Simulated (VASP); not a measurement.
# CoSbH4 (P6/mmm) in VASP: a series of runs

The runs below take CoSbH4 through relaxation of cell and atoms, single point, with PBE.

All numbers are computed with VASP 6.6.1; they aren't measurements. Logs are shortened: lines on timing, memory, paths and dates and some standing lists are left out, and cuts for length are marked.

### 1 The cell of the first run

Symmetry: P6/mmm, No. 191, hexagonal system. The conventional cell has a = 3.054 Å, b = 3.054 Å, c = 7.156 Å, α = 90.00°, β = 90.00°, γ = 120.00°. Co (site symmetry 6/mmm) has 8 H at 1.59 to 1.76 Å within 2.1 Å. Sb (site symmetry 6/mmm) has 2 H at 1.99 Å within 2.6 Å. H (site symmetry -6m2) has 3 Co at 1.76 Å and 9 H at 1.76 to 2.37 Å within 2.4 Å. H (site symmetry 6mm) has 1 Co at 1.59 Å and 1 Sb at 1.99 Å within 2.1 Å.

The cell was generated, and may not be a known phase.

### 2 Relaxation of cell and atoms, PBE, collinear spin, ferromagnetic start

Input file INCAR:

```
PREC = Accurate ; ENCUT = 600
EDIFF = 1E-6 ; ISMEAR = 0
SIGMA = 0.1 ; LREAL = F
LASPH = T ; NELM = 150
ALGO = Normal ; ISIF = 3
LWAVE = F ; LCHARG = F
ISPIN = 2 ; MAGMOM = 0.25 0 0 0 0 0
LORBIT = 11 ; LMAXMIX = 4
GGA = PE ; IBRION = 2
NSW = 100 ; EDIFFG = -0.01
```

Input file KPOINTS:

```
regular mesh
0
Gamma
  12 12 4
```

Input file POSCAR:

```
CoSbH4
1.0
    3.0538705270      0.0000000000      0.0000000000
   -1.5269352635      2.6447294563      0.0000000000
    0.0000000000      0.0000000000      7.1557344750
Co Sb H
1 1 4
Direct
    0.0000000000      0.0000000000      0.5000000000
    0.0000000000      0.0000000000      0.0000000000
    0.3333333333      0.6666666667      0.5000000000
    0.6666666667      0.3333333333      0.5000000000
    0.0000000000      0.0000000000      0.2784467297
    0.0000000000      0.0000000000      0.7215532703
```

Potentials or basis: VASP PAW PBE potentials, release 64 (Co, Sb, H).

Launch:

```bash
cat potpaw_PBE.64/Co/POTCAR potpaw_PBE.64/Sb/POTCAR potpaw_PBE.64/H/POTCAR > POTCAR
mpirun -np 1 vasp_std > vasp.out
```

OUTCAR:

```text
PREC = Accurate
   ENCUT = 600
   EDIFF = 1E-6
   ISMEAR = 0
   LREAL = F
   LASPH = T
   NELM = 150
   ISIF = 3
   ISPIN = 2
   LORBIT = 11
   GGA = PE
   IBRION = 2
   NSW = 100
   EDIFFG = -0.01

 ion  position               nearest neighbor table
   1  0.000  0.000  0.500-   5 1.59   6 1.59   3 1.76   4 1.76   4 1.76   3 1.76   4 1.76   3 1.76

   2  0.000  0.000  0.000-   5 1.99   6 1.99
   3  0.333  0.667  0.500-   1 1.76   1 1.76   1 1.76
   4  0.667  0.333  0.500-   1 1.76   1 1.76   1 1.76
   5  0.000  0.000  0.278-   1 1.59   2 1.99
   6  0.000  0.000  0.722-   1 1.59   2 1.99

  LATTYP: Found a hexagonal cell.
 ALAT       =     3.0538705270
 C/A-ratio  =     2.3431689103

  Lattice vectors:

 A1 = (   3.0538705270,   0.0000000000,   0.0000000000)
 A2 = (  -1.5269352635,   2.6447294563,   0.0000000000)
 A3 = (   0.0000000000,   0.0000000000,   7.1557344750)

Analysis of symmetry for initial positions (statically):
=====================================================================
 Subroutine PRICEL returns:
 Original cell was already a primitive cell.

 Routine SETGRP: Setting up the symmetry group for a
 hexagonal supercell.

 Subroutine GETGRP returns: Found 24 space group operations
 (whereof 24 operations were pure point group operations)
 out of a pool of 24 trial point group operations.

The static configuration has the point symmetry D_6h.

Analysis of symmetry for dynamics (positions and initial velocities):
=====================================================================
 Subroutine PRICEL returns:
 Original cell was already a primitive cell.

 Routine SETGRP: Setting up the symmetry group for a
 hexagonal supercell.

 Subroutine GETGRP returns: Found 24 space group operations
 (whereof 24 operations were pure point group operations)
 out of a pool of 24 trial point group operations.

The dynamic configuration has the point symmetry D_6h.

Analysis of structural, dynamic, and magnetic symmetry:
=====================================================================
 Subroutine PRICEL returns:
 Original cell was already a primitive cell.

 Routine SETGRP: Setting up the symmetry group for a
 hexagonal supercell.

 Subroutine GETGRP returns: Found 24 space group operations
 (whereof 24 operations were pure point group operations)
 out of a pool of 24 trial point group operations.

The overall configuration has the point symmetry D_6h.

 Subroutine INISYM returns: Found 24 space group operations
 (whereof 24 operations are pure point group operations),
 and found     1 'primitive' translations

[... 139 lines left out ...]
   NGX = 13   NGY = 13   NGZ = 29

--------------------------------------- Ionic step        1  -------------------------------------------

 number of electron      17.9999997 magnetization       0.0243863

 Free energy of the ion-electron system (eV)
  ---------------------------------------------------
  ext. energy  EPLUGINS =         0.00000000
  ---------------------------------------------------
  free energy    TOTEN  =       -22.81260684 eV

  energy without entropy =      -22.79858927  energy(sigma->0) =      -22.80559806

------------------------ aborting loop because EDIFF is reached ----------------------------------------

  FORCE on cell =-STRESS in cart. coord.  units (eV):
  Direction    XX          YY          ZZ          XY          YZ          ZX
  --------------------------------------------------------------------------------------
  -------------------------------------------------------------------------------------
  Total        0.1077200      0.1077200     -0.0848104      0.0000000      0.0000000      0.0000000
  in kB        2.9862129      2.9862129     -2.3511129      0.0000000      0.0000000      0.0000000
  external PRESSURE =       1.2071043 kB  Pullay stress =       0.0000000 kB
[... 67 lines left out ...]
--------------------------------------- Ionic step        3  -------------------------------------------

 number of electron      17.9999996 magnetization       0.0167876

 Free energy of the ion-electron system (eV)
  ---------------------------------------------------
  ext. energy  EPLUGINS =         0.00000000
  ---------------------------------------------------
  free energy    TOTEN  =       -22.81300872 eV

  energy without entropy =      -22.79910425  energy(sigma->0) =      -22.80605648

 E-fermi :   5.3965     XC(G=0): -10.0578

 val. band max:        5.3907250457   @ k =   0.4167   0.1667   0.5000
 cond. band min:       5.3989798948   @ k =   0.4167   0.1667   0.2500
 fundamental gap:      0.0082548491
 Fermi energy:         5.3964940612

 spin component 1

 k-point     1 :       0.0000    0.0000    0.0000
  band No.  band energies     occupation
      1      -7.6158      1.00000
      2      -4.2477      1.00000
      3      -1.4075      1.00000
      4       1.3014      1.00000
      5       3.9601      1.00000
      6       3.9601      1.00000
      7       4.9900      1.00000
      8       4.9900      1.00000
      9       6.8675      0.00000
     10       8.6674      0.00000
     11       9.6833      0.00000
     12      12.5172      0.00000
     13      12.5172      0.00000
[... 356 lines left out ...]
      2      -2.2077      1.00000
      3       0.1845      1.00000
      4       1.6605      1.00000
      5       1.9845      1.00000
      6       3.4378      1.00000
      7       4.4047      1.00000
      8       4.7105      1.00000
      9       4.8656      1.00000
     10       6.6253      0.00000
     11       8.3242      0.00000
     12       9.1212      0.00000
     13      10.7783      0.00000

 [... further k-points ...]

 spin component 2

 k-point     1 :       0.0000    0.0000    0.0000
  band No.  band energies     occupation
      1      -7.6130      1.00000
      2      -4.2473      1.00000
      3      -1.4062      1.00000
      4       1.3107      1.00000
      5       3.9742      1.00000
      6       3.9742      1.00000
      7       4.9982      1.00000
      8       4.9982      1.00000
      9       6.8692      0.00000
     10       8.6821      0.00000
     11       9.6808      0.00000
     12      12.5203      0.00000
     13      12.5203      0.00000
[... 401 lines left out ...]
  FREE ENERGIE OF THE ION-ELECTRON SYSTEM (eV)
  ---------------------------------------------------
  free  energy   TOTEN  =       -22.8130087237 eV

  energy  without entropy=      -22.7991042458  energy(sigma->0) =      -22.80605648

 reached required accuracy - stopping structural energy minimisation

 total charge

# of ion       s       p       d       tot
------------------------------------------
    1        0.377   0.501   7.494   8.371
    2        1.237   1.111   0.066   2.414
    3        0.494   0.022   0.000   0.516
    4        0.494   0.022   0.000   0.516
    5        0.530   0.017   0.000   0.546
    6        0.530   0.017   0.000   0.546
--------------------------------------------------
tot          3.661   1.689   7.560  12.909

 magnetization (x)

# of ion       s       p       d       tot
------------------------------------------
    1        0.000   0.000   0.014   0.014
    2        0.000   0.002   0.000   0.002
    3       -0.000   0.000   0.000  -0.000
    4       -0.000   0.000   0.000  -0.000
    5       -0.000   0.000   0.000  -0.000
    6       -0.000   0.000   0.000  -0.000
--------------------------------------------------
tot         -0.001   0.002   0.014   0.015
```

OSZICAR:

```text
N       E                     dE             d eps       ncg     rms          rms(c)
DAV:   1     0.819185686800E+02    0.81919E+02   -0.78158E+03  2964   0.137E+03
DAV:   2    -0.188910042828E+02   -0.10081E+03   -0.95762E+02  3109   0.259E+02
[... 29 lines left out ...]
DAV:   1    -0.228134863156E+02   -0.55683E-03   -0.13615E-02  3224   0.134E+00    0.194E-01
DAV:   2    -0.228169729494E+02   -0.34866E-02   -0.11484E-02  3620   0.204E+00    0.586E-01
DAV:   3    -0.228130431781E+02    0.39298E-02   -0.73774E-03  3685   0.163E+00    0.458E-02
DAV:   4    -0.228130155908E+02    0.27587E-04   -0.25411E-04  3139   0.123E-01    0.279E-02
DAV:   5    -0.228130093707E+02    0.62200E-05   -0.21831E-05  3771   0.625E-02    0.902E-03
DAV:   6    -0.228130087237E+02    0.64704E-06   -0.11669E-06  1743   0.111E-02
   3 F= -.22813009E+02 E0= -.22806056E+02  d E =-.401879E-03  mag=     0.0166
```

CONTCAR:

```text
CoSbH4
   1.00000000000000
     3.0594253971003149    0.0000000000000000    0.0000000000000000
    -1.5297126985501575    2.6495401149218654   -0.0000000000000000
     0.0000000000000000    0.0000000000000000    7.1454866851150323
  Co              Sb              H
     1     1     4
Direct
     0.0000000000000000    0.0000000000000000    0.5000000000000000
     0.0000000000000000    0.0000000000000000    0.0000000000000000
     0.3333333332999970    0.6666666667000030    0.5000000000000000
     0.6666666667000030    0.3333333332999970    0.5000000000000000
     0.0000000000000000    0.0000000000000000    0.2777939805688031
     0.0000000000000000    0.0000000000000000    0.7222060194311969

  0.00000000E+00  0.00000000E+00  0.00000000E+00
  0.00000000E+00  0.00000000E+00  0.00000000E+00
  0.00000000E+00  0.00000000E+00  0.00000000E+00
  0.00000000E+00  0.00000000E+00  0.00000000E+00
  0.00000000E+00  0.00000000E+00  0.00000000E+00
  0.00000000E+00  0.00000000E+00  0.00000000E+00
```

Run time: 92 s. Hardware: 1 thread of Intel Xeon 6975P-C (Granite Rapids), shared host; peak memory 0.28 GiB.

Results:

```yaml
Free_energy: -22.8130 eV
Relaxed_volume: 9.65 Å³/atom
Relaxed_cell: a = 3.059 Å, b = 3.059 Å, c = 7.145 Å, α = 90.00°, β = 90.00°, γ = 120.00°
Space_group_after_relaxing_to_0.1_Å: P6/mmm (No. 191)
Energy_gained_by_relaxing: 0.1 meV/atom
Ionic_steps: 3
Pressure_after_relaxing: 0.0 GPa
Band_gap_on_the_k_mesh: zero (filled and empty bands overlap)
Net_moment: 0.02 μB per cell
Valence_electrons_inside_the_program's_atomic_spheres: Co 8.37; Sb 2.41; H 0.52, 0.55 (each value once)
```

The path:
| step | energy change (eV) | largest force (eV/Å) | pressure (GPa) | volume (Å³) |
| --- | --- | --- | --- | --- |
| 1 | 0.0000 | 0.0461 | 0.12 | 57.79 |
| 2 | -0.0003 | 0.0239 | 0.06 | 57.86 |
| 3 | -0.0004 | 0.0008 | -0.05 | 57.92 |

Final structure:
```xyz
6
Lattice="3.0594 0.0000 0.0000 -1.5297 2.6495 0.0000 0.0000 0.0000 7.1455" Properties=species:S:1:pos:R:3 pbc="T T T"
Co    0.0000    0.0000    3.5727
Sb    0.0000    0.0000    0.0000
H     0.0000    1.7664    3.5727
H     1.5297    0.8832    3.5727
H     0.0000    0.0000    1.9850
H     0.0000    0.0000    5.1605
```

Levels at points of the mesh, in eV from the Fermi level:
Spin up:
```tsv
k point	band 7	band 8	band 9	band 10	band 11	band 12
(0.00, 0.00, 0.00)	-0.41	-0.41	1.47	3.27	4.29	7.12
(0.50, 0.00, 0.00)	-1.53	-0.57	-0.39	0.82	3.01	3.89
(0.00, 0.00, 0.50)	-1.06	-0.41	-0.41	4.29	6.44	7.15
(0.50, 0.00, 0.50)	-0.88	-0.57	-0.39	-0.09	2.22	3.04
```
Spin down:
```csv
k point,band 5,band 6,band 7,band 8,band 9,band 10,band 11,band 12,band 13
"(0.00, 0.00, 0.00)",-1.42,-1.42,-0.40,-0.40,1.47,3.29,4.28,7.12,7.12
"(0.50, 0.00, 0.00)",-4.37,-3.15,-1.53,-0.56,-0.37,0.84,3.01,3.89,4.91
"(0.00, 0.00, 0.50)",-1.42,-1.42,-1.05,-0.40,-0.40,4.29,6.45,7.15,7.15
"(0.50, 0.00, 0.50)",-4.59,-1.42,-0.88,-0.57,-0.37,-0.07,2.23,3.05,4.16
```

Caveat: spin-orbit coupling is left out, which moves the levels of the heavy elements.

### 3 Single point, PBE, collinear spin, ferromagnetic start

This run uses another cell than the first one, of 8.76 Å³/atom.

Input file INCAR:

```
SYSTEM = CoSbH4
PREC = Accurate
ENCUT = 600
EDIFF = 1E-6
ISMEAR = 0
SIGMA = 0.2
LREAL = .FALSE.
LASPH = .TRUE.
NELM = 200
ALGO = Normal
ISIF = 2
LWAVE = .FALSE.
LCHARG = .FALSE.
ISPIN = 2
MAGMOM = 3 0 0 0 0 0
LORBIT = 11
LMAXMIX = 4
GGA = PE
NBANDS = 22
GGA_COMPAT = .FALSE.
```

Input file KPOINTS:

```
regular mesh
0
G
  5 5 3
  0 0 0
```

Input file POSCAR:

```
CoSbH4
1.0
    3.4353425347      0.0000000000      0.0000000000
   -1.7176712673      2.9750939057      0.0000000000
    0.0000000000      0.0000000000      5.1427089141
Co Sb H
1 1 4
Direct
    0.0000000000      0.0000000000      0.5000000000
    0.0000000000      0.0000000000      0.0000000000
    0.3333333333      0.6666666667      0.0000000000
    0.6666666667      0.3333333333      0.0000000000
    0.3333333333      0.6666666667      0.5000000000
    0.6666666667      0.3333333333      0.5000000000
```

Potentials or basis: VASP PAW PBE potentials, release 64 (Co, Sb, H).

Launch:

```bash
cat potpaw_PBE.64/Co/POTCAR potpaw_PBE.64/Sb/POTCAR potpaw_PBE.64/H/POTCAR > POTCAR
mpirun -np 1 vasp_std > vasp.out
```

Run time: 42 s. Hardware: 1 thread of Intel Xeon (Emerald Rapids), shared host; peak memory 0.21 GiB.

Results (log left out):

| Item | Value |
| --- | --- |
| Free energy | -20.8872 eV |
| Pressure | 0.2 GPa |
| Net moment | 0.67 μB per cell |
| Site moments | Co +0.78; Sb -0.02; H -0.00, -0.02 (each value once) μB |
| Valence electrons inside the program's atomic spheres | Co 8.03; Sb 2.44; H 0.57, 0.45 (each value once) |

Levels at points of the mesh, in eV from the Fermi level:
Spin up:
| k point | band 6 | band 7 | band 8 | band 9 | band 10 | band 11 | band 12 | band 13 |
| --- | --- | --- | --- | --- | --- | --- | --- | --- |
| (0.00, 0.00, 0.00) | -1.61 | -0.90 | -0.90 | 0.25 | 3.07 | 3.44 | 3.44 | 4.46 |
Spin down:
| k point | band 6 | band 7 | band 8 | band 9 | band 10 | band 11 | band 12 | band 13 |
| --- | --- | --- | --- | --- | --- | --- | --- | --- |
| (0.00, 0.00, 0.00) | -0.70 | -0.47 | -0.47 | 0.19 | 2.89 | 3.42 | 3.42 | 4.71 |

Caveat: the k points lie up to 0.42 Å⁻¹ apart; spin-orbit coupling is left out, which moves the levels of the heavy elements; a cell with one magnetic atom can't hold antiferromagnetic order, which such compounds often take.

The gap in the log of VASP goes by the Fermi energy; the results here count the filled bands.